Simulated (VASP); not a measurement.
# LiNbO3 (R-3) in VASP: further runs

LiNbO3 is run at these levels: LDA; tasks: single point.

Everything below comes from runs of VASP 6.6.1. Logs are shortened: lines on timing, memory, paths and dates and some standing lists are left out, and cuts for length are marked.

### Step 1. The cell of the first run

It takes space group R-3 (No. 148, trigonal). The conventional cell has a = 5.146 Å, b = 5.146 Å, c = 13.305 Å, α = 90.00°, β = 90.00°, γ = 120.00°. Within 2.8 Å of Li (site symmetry 3) lie 6 O at 2.08 to 2.15 Å. Within 2.5 Å of Nb (site symmetry 3) lie 6 O at 1.87 to 2.06 Å. O (site symmetry 1) has 2 Nb at 1.87 to 2.06 Å and 2 Li at 2.08 to 2.15 Å within 2.5 Å.

### Step 2. Single point, LDA (strain +0.000 along x and y, -0.040 along z)

The input, INCAR:

```
SYSTEM = LiNbO3
ALGO = Normal
EDIFF = 1E-7
ENCUT = 520
GGA = CA
ISIF = 2
ISMEAR = 0
LASPH = .TRUE.
LCHARG = .TRUE.
LELF = .TRUE.
LREAL = .FALSE.
LVHAR = .TRUE.
LWAVE = .FALSE.
NBANDS = 45
NELM = 100
PREC = Accurate
SIGMA = 0.05
```

The input, KPOINTS:

```
k-points
0
G
  6 6 6
  0 0 0
```

The input, POSCAR:

```
LiNbO3
1.0
    2.5728411689      1.4854305414      4.4350019762
   -2.5728411689      1.4854305414      4.4350019762
    0.0000000000     -2.9708610829      4.4350019762
Li Nb O
2 2 6
Direct
    0.3567148015      0.3567148015      0.3567148015
    0.6432851985      0.6432851985      0.6432851985
    0.1441166009      0.1441166009      0.1441166009
    0.8558833991      0.8558833991      0.8558833991
    0.5602157306      0.9564037440      0.2200140673
    0.2200140673      0.5602157306      0.9564037440
    0.9564037440      0.2200140673      0.5602157306
    0.4397842694      0.0435962560      0.7799859327
    0.7799859327      0.4397842694      0.0435962560
    0.0435962560      0.7799859327      0.4397842694
```

Potentials or basis: VASP PAW LDA potentials, release 64 (Li_sv, Nb_sv, O).

Launch:

```console
$ cat potpaw_LDA.64/Li_sv/POTCAR potpaw_LDA.64/Nb_sv/POTCAR potpaw_LDA.64/O/POTCAR > POTCAR
$ mpirun -np 1 vasp_std > vasp.out
```

OUTCAR:

```text
SYSTEM = LiNbO3
   EDIFF = 1E-7
   ENCUT = 520
   GGA = CA
   ISIF = 2
   ISMEAR = 0
   LASPH = .TRUE.
   LREAL = .FALSE.
   NELM = 100
   PREC = Accurate

 ion  position               nearest neighbor table
   1  0.357  0.357  0.357-   9 2.08   8 2.08  10 2.08   7 2.15   6 2.15   5 2.15
   2  0.643  0.643  0.643-   6 2.08   5 2.08   7 2.08  10 2.15   9 2.15   8 2.15
   3  0.144  0.144  0.144-  10 1.87   8 1.87   9 1.87   6 2.06   7 2.06   5 2.06   4 3.03   4 3.03
                             4 3.03
   4  0.856  0.856  0.856-   7 1.87   5 1.87   6 1.87   9 2.06  10 2.06   8 2.06   3 3.03   3 3.03
                             3 3.03
   5  0.560  0.956  0.220-   4 1.87   3 2.06   2 2.08   1 2.15
   6  0.220  0.560  0.956-   4 1.87   3 2.06   2 2.08   1 2.15
   7  0.956  0.220  0.560-   4 1.87   3 2.06   2 2.08   1 2.15
   8  0.440  0.044  0.780-   3 1.87   4 2.06   1 2.08   2 2.15
   9  0.780  0.440  0.044-   3 1.87   4 2.06   1 2.08   2 2.15
  10  0.044  0.780  0.440-   3 1.87   4 2.06   1 2.08   2 2.15

  LATTYP: Found a trigonal (rhomboedric) cell.
 ALAT       =     5.3380949882
 COS(alpha) =     0.5353955626

  Lattice vectors:

 A1 = (   2.5728411689,   1.4854305414,   4.4350019762)
 A2 = (  -2.5728411689,   1.4854305414,   4.4350019762)
 A3 = (   0.0000000000,  -2.9708610829,   4.4350019762)

Analysis of symmetry for initial positions (statically):
=====================================================================
 Subroutine PRICEL returns:
 Original cell was already a primitive cell.

 Routine SETGRP: Setting up the symmetry group for a
 trigonal (rhombohedral) supercell.

 Subroutine GETGRP returns: Found  6 space group operations
 (whereof  6 operations were pure point group operations)
 out of a pool of 12 trial point group operations.

The static configuration has the point symmetry S_6 .

Analysis of symmetry for dynamics (positions and initial velocities):
=====================================================================
 Subroutine PRICEL returns:
 Original cell was already a primitive cell.

 Routine SETGRP: Setting up the symmetry group for a
 trigonal (rhombohedral) supercell.

 Subroutine GETGRP returns: Found  6 space group operations
 (whereof  6 operations were pure point group operations)
 out of a pool of 12 trial point group operations.

The dynamic configuration has the point symmetry S_6 .

 Subroutine INISYM returns: Found  6 space group operations
[... 119 lines left out ...]
   ISIF   =      2    stress and relaxation
   ISYM   =      2    0-nonsym 1-usesym 2-fastsym
   POTIM  = 0.5000    time-step for ionic-motion
   TEBEG  =    0.0;   TEEND  =   0.0 temperature during run
   PSTRESS=    0.0 pullay stress
   NELECT =      68.0000    total number of electrons
   NUPDOWN=      -1.0000    fix difference up-down
   EMIN   =  10.00;   EMAX   =-10.00  energy-range for DOS
   EFERMI =   0.00;   METHOD = LEGACY
   ISMEAR =     0;   SIGMA  =   0.05  broadening in eV -4-tet -1-fermi 0-gaus
   EFERMI_NEDOS =   21; number of points for ismear=-14 and -15
   IALGO  =     38    algorithm
   IMIX   =      4    mixing-type and parameters
     AMIX     =   0.40;   BMIX     =  1.00
     AMIX_MAG =   1.60;   BMIX_MAG =  1.00
  volume/ion in A,a.u.               =      10.17        68.63
  Fermi-wavevector in a.u.,A,eV,Ry     =   1.431554  2.705244 27.883048  2.049346
  Thomas-Fermi vector in A             =   2.551278
   LORBIT       =      0    0 simple, 1 ext, 2 COOP (PROOUT), +10 PAW based schemes
   GGA     = CA    functional components
   LHFCALC =     F    Hartree Fock is set to
   AEXX    =    0.0000 exact exchange contribution
   IVDW    =     0    specifies the selected vdW correction
   LEPSILON=     F    determine dielectric tensor
   LRPA    =     F    only Hartree local field effects (RPA)
 non-spin polarized calculation
 Gauss-broadening in eV      SIGMA  =   0.05
  energy-cutoff  :      520.00
  volume of cell :      101.70
 maximum number of plane-waves:      2800
   NGX = 19   NGY = 19   NGZ = 19

 number of electron      68.0000013 magnetization

 Free energy of the ion-electron system (eV)
  ---------------------------------------------------
  ext. energy  EPLUGINS =         0.00000000
  ---------------------------------------------------
  free energy    TOTEN  =       -87.02094997 eV

  energy without entropy =      -87.02094997  energy(sigma->0) =      -87.02094997

 E-fermi :   3.8108     XC(G=0): -11.5156

 val. band max:        3.5955279954   @ k =  -0.3333  -0.3333   0.1667
 cond. band min:       7.5950574400   @ k =   0.5000   0.5000   0.0000
 fundamental gap:      3.9995294446
 Fermi energy:         3.8108326769

 k-point     1 :       0.0000    0.0000    0.0000
  band No.  band energies     occupation
      1     -49.9389      2.00000
      2     -49.8287      2.00000
      3     -37.5445      2.00000
      4     -37.5290      2.00000
      5     -26.7626      2.00000
      6     -26.7626      2.00000
[... 1141 lines left out ...]
     44      12.8528      0.00000
     45      13.0043      0.00000

 [... further k-points ...]

------------------------ aborting loop because EDIFF is reached ----------------------------------------

  FORCE on cell =-STRESS in cart. coord.  units (eV):
  Direction    XX          YY          ZZ          XY          YZ          ZX
  --------------------------------------------------------------------------------------
  -------------------------------------------------------------------------------------
  Total        3.7361346      3.7361346      7.4235991     -0.0000000     -0.0000000      0.0000000
  in kB       58.8603318     58.8603318    116.9538982     -0.0000005     -0.0000000      0.0000000
  external PRESSURE =      78.2248539 kB  Pullay stress =       0.0000000 kB

 VOLUME and BASIS-vectors are now :
 -----------------------------------------------------------------------------
  energy-cutoff  :      520.00
  volume of cell :      101.70
      direct lattice vectors                 reciprocal lattice vectors
     2.572841169  1.485430541  4.435001976     0.194337686  0.112200916  0.075159681
    -2.572841169  1.485430541  4.435001976    -0.194337686  0.112200916  0.075159681
     0.000000000 -2.970861083  4.435001976     0.000000000 -0.224401831  0.075159681

 POSITION                                       TOTAL-FORCE (eV/Angst)
 -----------------------------------------------------------------------------------
      0.00000     -0.00000      4.74609        -0.000000     -0.000000      0.124528
      0.00000     -0.00000      8.55891        -0.000000      0.000000     -0.124528
      0.00000     -0.00000      1.91747        -0.000000      0.000000     -0.050275
      0.00000     -0.00000     11.38753        -0.000000     -0.000000      0.050275
     -1.01933      1.59920      7.70197        -0.077357     -0.469302      0.696559
     -0.87528     -1.68237      7.70197         0.445105      0.167658      0.696559
      1.89461      0.08316      7.70197        -0.367749      0.301644      0.696559
      1.01933     -1.59920      5.60303         0.077357      0.469302     -0.696559
      0.87528      1.68237      5.60303        -0.445105     -0.167658     -0.696559
     -1.89461     -0.08316      5.60303         0.367749     -0.301644     -0.696559
 -----------------------------------------------------------------------------------
    total drift:                                0.000000     -0.000000      0.000000

  FREE ENERGIE OF THE ION-ELECTRON SYSTEM (eV)
  ---------------------------------------------------
  free  energy   TOTEN  =       -87.0209499713 eV

  energy  without entropy=      -87.0209499713  energy(sigma->0) =      -87.02094997
```

OSZICAR:

```text
N       E                     dE             d eps       ncg     rms          rms(c)
DAV:   1     0.788143962631E+03    0.78814E+03   -0.36435E+04  3600   0.160E+03
DAV:   2    -0.261744713398E+02   -0.81432E+03   -0.78381E+03  4667   0.591E+02
DAV:   3    -0.987243244936E+02   -0.72550E+02   -0.72060E+02  5952   0.161E+02
DAV:   4    -0.103960483701E+03   -0.52362E+01   -0.52216E+01  6632   0.332E+01
DAV:   5    -0.104322243578E+03   -0.36176E+00   -0.36165E+00  5400   0.739E+00    0.280E+01
DAV:   6    -0.873130526748E+02    0.17009E+02   -0.73689E+01  5344   0.551E+01    0.955E+00
DAV:   7    -0.871110004066E+02    0.20205E+00   -0.83579E+00  6248   0.175E+01    0.622E+00
DAV:   8    -0.870224487179E+02    0.88552E-01   -0.72259E-01  5808   0.572E+00    0.154E+00
DAV:   9    -0.870200986767E+02    0.23500E-02   -0.88183E-02  6048   0.213E+00    0.777E-01
DAV:  10    -0.870209608262E+02   -0.86215E-03   -0.17522E-02  4768   0.814E-01    0.761E-02
DAV:  11    -0.870209201249E+02    0.40701E-04   -0.15689E-03  5568   0.264E-01    0.500E-02
DAV:  12    -0.870209487741E+02   -0.28649E-04   -0.14952E-04  6384   0.795E-02    0.125E-02
DAV:  13    -0.870209501840E+02   -0.14098E-05   -0.78462E-06  5544   0.157E-02    0.464E-03
DAV:  14    -0.870209499600E+02    0.22403E-06   -0.15308E-06  5640   0.773E-03    0.167E-03
DAV:  15    -0.870209499713E+02   -0.11326E-07   -0.11937E-07  2568   0.284E-03
   1 F= -.87020950E+02 E0= -.87020950E+02  d E =-.695371E-11
```

stdout:

```text
POSCAR found type information on POSCAR LiNbO
 POSCAR found :  3 types and      10 ions
 scaLAPACK will be used
 LDA part: xc-table for (Slater(with rela. corr.)+CA(PZ))
 , standard interpolation
 POSCAR, INCAR and KPOINTS ok, starting setup
 FFT: planning ... GRIDC
 FFT: planning ... GRID_SOFT
 FFT: planning ... GRID
 WAVECAR not read
 entering main loop
```

Run time: 5.9 min. Hardware: 1 thread of AMD EPYC 7R13 (Zen 3), shared host; peak memory 0.24 GiB.

Results:

* Free energy: -87.0209 eV
* Largest force: 0.843 eV/Å
* Band gap on the k mesh: 4.00 eV, indirect (the least direct gap lies 1.8 meV higher)

Forces on the atoms (eV/Å):
```
Li   0.000  0.000  0.125
Li   0.000  0.000 -0.125
Nb   0.000  0.000 -0.050
Nb   0.000  0.000  0.050
O   -0.077 -0.469  0.697
O    0.445  0.168  0.697
O   -0.368  0.302  0.697
O    0.077  0.469 -0.697
O   -0.445 -0.168 -0.697
O    0.368 -0.302 -0.697
```

Caveat: the cell differs from its parent crystal (strain +0.000 along x and y, -0.040 along z); the cutoff is under 1.25 times the usual one of these potentials, so pressure, stress and relaxed cells hold a basis-set (Pulay) error. A k mesh can miss the band edges.

### Step 3. Single point, LDA (strain -0.040 along x and y, +0.080 along z)

The input, INCAR:

```
ALGO     = Normal         # electronic algorithm
EDIFF    = 1E-6           # SCF threshold, eV
ENCUT    = 520            # plane-wave cutoff, eV
ISIF     = 2              # what is computed and relaxed
ISMEAR   = 0              # smearing method
LASPH    = True           # aspherical terms in the spheres
LCHARG   = True           # write CHGCAR
LELF     = True           # ELF
LREAL    = False          # projectors in reciprocal space
LVHAR    = True         
LWAVE    = False          # write WAVECAR
NBANDS   = 45             # bands
NELM     = 60             # most SCF steps
PREC     = Accurate       # precision mode
SIGMA    = 0.05           # smearing width, eV
```

The input, KPOINTS:

```
k-points
0
Gamma
  6 6 6
```

POSCAR: that of step 2 with these lines changed.

```diff
@@ -2,5 +2,5 @@
 1.0
-    2.5728411689      1.4854305414      4.4350019762
-   -2.5728411689      1.4854305414      4.4350019762
-    0.0000000000     -2.9708610829      4.4350019762
+    2.4699275221      1.4260133198      4.9893772232
+   -2.4699275221      1.4260133198      4.9893772232
+    0.0000000000     -2.8520266396      4.9893772232
 Li Nb O
```

Potentials or basis: VASP PAW LDA potentials, release 64 (Li_sv, Nb_sv, O).

Launch:

```console
$ cat potpaw_LDA.64/Li_sv/POTCAR potpaw_LDA.64/Nb_sv/POTCAR potpaw_LDA.64/O/POTCAR > POTCAR
$ mpirun -np 1 vasp_std > vasp.out
```

Run time: 5.9 min. Hardware: 1 thread of AMD EPYC 7R13 (Zen 3), shared host; peak memory 0.31 GiB.

The run converged. Its results:

- Free energy: -86.5115 eV
- Largest force: 0.526 eV/Å
- Band gap on the k mesh: 3.87 eV, indirect (least direct gap 3.93 eV)

Forces on the atoms (eV/Å):
```
Li   0.000  0.000 -0.181
Li   0.000  0.000  0.181
Nb   0.000  0.000  0.306
Nb   0.000  0.000 -0.306
O   -0.103 -0.446 -0.258
O    0.438  0.134 -0.258
O   -0.335  0.312 -0.258
O    0.103  0.446  0.258
O   -0.438 -0.134  0.258
O    0.335 -0.312  0.258
```

Levels at points of the mesh, in eV from the valence-band top:
```csv
k point,band 30,band 31,band 32,band 33,band 34,band 35,band 36,band 37,band 38,band 39
"(0.00, 0.00, 0.00)",-0.56,-0.56,-0.48,-0.23,-0.23,4.38,4.96,4.96,5.22,5.22
"(0.50, 0.00, 0.00)",-0.92,-0.44,-0.30,-0.17,-0.09,3.87,4.08,4.96,4.96,5.88
"(0.50, 0.50, 0.00)",-0.76,-0.67,-0.34,-0.28,-0.02,4.04,4.39,4.75,5.04,5.84
"(0.50, 0.50, 0.50)",-0.56,-0.31,-0.31,-0.29,-0.29,4.86,4.91,4.91,5.36,5.36
```

Caveat: the cell differs from its parent crystal (strain -0.040 along x and y, +0.080 along z); the cutoff is under 1.25 times the usual one of these potentials, so pressure, stress and relaxed cells hold a basis-set (Pulay) error. A k mesh can miss the band edges.

### Step 4. Single point, LDA (strain +0.040 along x and y, -0.080 along z)

The input, INCAR:

```
ALGO = Normal
EDIFF = 1E-6
ENCUT = 520
GGA = CA
ISIF = 2
ISMEAR = 0
LASPH = T
LCHARG = T
LELF = T
LREAL = F
LVHAR = T
LWAVE = F
NBANDS = 45
NELM = 60
PREC = Accurate
SIGMA = 0.05
```

KPOINTS is that of step 3.

POSCAR: that of step 3 with these lines changed.

```diff
@@ -2,5 +2,5 @@
 1.0
-    2.4699275221      1.4260133198      4.9893772232
-   -2.4699275221      1.4260133198      4.9893772232
-    0.0000000000     -2.8520266396      4.9893772232
+    2.6757548156      1.5448477631      4.2502102272
+   -2.6757548156      1.5448477631      4.2502102272
+    0.0000000000     -3.0896955262      4.2502102272
 Li Nb O
```

Launch:

```console
$ cat potpaw_LDA.64/Li_sv/POTCAR potpaw_LDA.64/Nb_sv/POTCAR potpaw_LDA.64/O/POTCAR > POTCAR
$ mpirun -np 1 vasp_std > vasp.out
```

Run time: 3.5 min. Hardware: 1 thread of AMD EPYC 7R13 (Zen 3), shared host; peak memory 0.26 GiB.

It converged, with:

- Free energy: -86.5108 eV
- Largest force: 0.455 eV/Å
- Band gap on the k mesh: 2.89 eV, indirect (least direct gap 3.31 eV)

Forces on the atoms (eV/Å):
```
Li   0.000  0.000  0.427
Li   0.000  0.000 -0.427
Nb   0.000  0.000 -0.428
Nb   0.000  0.000  0.428
O    0.043  0.162  0.423
O   -0.162 -0.044  0.423
O    0.119 -0.118  0.423
O   -0.043 -0.162 -0.423
O    0.162  0.044 -0.423
O   -0.119  0.118 -0.423
```

Levels at points of the mesh, in eV from the valence-band top:
```csv
k point,band 30,band 31,band 32,band 33,band 34,band 35,band 36,band 37,band 38,band 39
"(0.00, 0.00, 0.00)",-0.75,-0.71,-0.35,-0.35,0.00,3.67,3.72,4.34,4.34,4.69
"(0.50, 0.00, 0.00)",-0.62,-0.56,-0.50,-0.35,-0.17,3.46,3.51,4.19,4.37,4.77
"(0.50, 0.50, 0.00)",-1.14,-0.67,-0.49,-0.29,-0.19,3.26,3.95,3.97,4.55,4.73
"(0.50, 0.50, 0.50)",-0.69,-0.69,-0.63,-0.59,-0.59,2.89,4.39,4.39,4.59,4.59
```

Caveat: the cell differs from its parent crystal (strain +0.040 along x and y, -0.080 along z); the cutoff is under 1.25 times the usual one of these potentials, so pressure, stress and relaxed cells hold a basis-set (Pulay) error. A k mesh can miss the band edges.

### Step 5. Overview

| cell | gap on the mesh (eV) | largest force (eV/Å) |
| --- | --- | --- |
| a = 5.338 Å, angles 57.6°, 10 atoms | 4.00 | 0.84 |
| a = 5.747 Å, angles 50.9°, 10 atoms | 3.87 | 0.53 |
| a = 5.255 Å, angles 61.2°, 10 atoms | 2.89 | 0.45 |

Alike in all rows: task single point; level LDA; potentials or basis VASP PAW LDA potentials, release 64 (Li_sv, Nb_sv, O); no spin polarisation; k mesh 6 × 6 × 6; cutoff (eV) 520; smearing gaussian 0.05 eV.

Caveats: the cutoff is under 1.25 times the usual one of these potentials, so pressure, stress and relaxed cells hold a basis-set (Pulay) error.

Total energies depend on the potentials used, so only differences within one code and one set of settings carry meaning.
